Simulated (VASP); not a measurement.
**GaN: single point with PBE**

The system is GaN.

```xyz
2
Lattice="0.0000 2.1085 2.1085 2.1085 0.0000 2.1085 2.1085 2.1085 0.0000" Properties=species:S:1:pos:R:3 pbc="T T T"
Ga    0.0000    0.0000    0.0000
N     2.1085    2.1085    2.1085
```

* Program: VASP 6.6.1
* Task: single point
* Functional: PBE
* Potentials or basis: VASP PAW PBE potentials, release 64 (Ga_d, N)
* Cutoff: 600 eV
* k mesh: 8 × 8 × 8
* Occupations: gaussian, width 0.2 eV
* Spin: no spin polarisation
* Dipole correction: no
* Further INCAR settings: ALGO = Normal; EDIFF = 1e-06; NBANDS = 16

```
Pressure               : 8.9 GPa
Band gap on the k mesh : 0.65 eV (least direct gap 2.83 eV)
```

Levels at points of the mesh, in eV from the valence-band top:
| k point | band 7 | band 8 | band 9 | band 10 | band 11 | band 12 |
| --- | --- | --- | --- | --- | --- | --- |
| (0.00, 0.00, 0.00) | -0.50 | -0.50 | -0.50 | 2.33 | 14.78 | 14.78 |
| (0.50, 0.00, 0.00) | -8.27 | -0.15 | -0.15 | 4.74 | 9.15 | 9.15 |
| (0.50, 0.50, 0.00) | -7.16 | -3.05 | -3.05 | 0.65 | 7.85 | 12.01 |

Run time: 5.5 s on 1 thread of Intel(R) Xeon(R) Platinum 8488C (Sapphire Rapids), on a shared host, peak memory 0.14 GiB.

Caveat: the cell stands under pressure; the structure was generated, so it needn't be the stable form of GaN. A k mesh can miss the band edges.
